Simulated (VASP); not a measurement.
Wanted: the native input for a VASP 6.6.1 run.

| Quantity | Value |
| --- | --- |
| Task | single point |
| Functional | PBE |
| Potentials or basis | VASP PAW PBE potentials, release 64 (Mn_pv) |
| Cutoff | 520 eV |
| k mesh | 19 × 19 × 19 |
| Occupations | fermi-dirac, width 0.0612256 eV |
| Spin | no spin polarisation |
| Dipole correction | no |
| Further INCAR settings | ALGO = Normal; EDIFF = 1e-06; NBANDS = 20 |

The structure of Mn lies in POSCAR:

```
Mn
1.0
    0.0000000000      2.4593933276      2.4593933276
    2.4593933276      0.0000000000      2.4593933276
    2.4593933276      2.4593933276      0.0000000000
Mn
2
Direct
    0.0000000000      0.0000000000      0.0000000000
    0.2500000000      0.2500000000      0.2500000000
```

This isn't the form of Mn at room conditions, which is a 58-atom cubic cell.

These files were run (other wordings do the same):

INCAR

```
SYSTEM = Mn
PREC     = Accurate       ! precision mode
ENCUT    = 520            ! plane-wave cutoff, eV
EDIFF    = 1E-6           ! SCF threshold, eV
ISMEAR   = -1             ! smearing method
SIGMA    = 0.06122561905347299 ! smearing width, eV
LREAL    = .False.        ! projectors in reciprocal space
LASPH    = .True.         ! aspherical terms in the spheres
NELM     = 80             ! most SCF steps
ALGO     = Normal         ! electronic algorithm
ISIF     = 2              ! what is computed and relaxed
LWAVE    = .False.        ! write WAVECAR
LCHARG   = .False.        ! write CHGCAR
GGA      = PE             ! functional
NBANDS   = 20             ! bands
```

KPOINTS

```
Automatic mesh
0
Gamma
  19 19 19
  0 0 0
```

Potentials or basis: VASP PAW PBE potentials, release 64 (Mn_pv).

Command:

```console
$ cat potpaw_PBE.64/Mn_pv/POTCAR > POTCAR
$ mpirun -np 1 vasp_std > vasp.out
```

Results of the run:

* Pressure: 3.6 GPa
* Band gap on the k mesh: zero (bands 13 and 14 overlap by 0.64 eV)

Caveat: the cell stands under pressure; the run has no spin polarisation.

Run time: 48 s on 1 thread of Intel(R) Xeon(R) 6975P-C (Granite Rapids), on a shared host, peak memory 0.23 GiB.
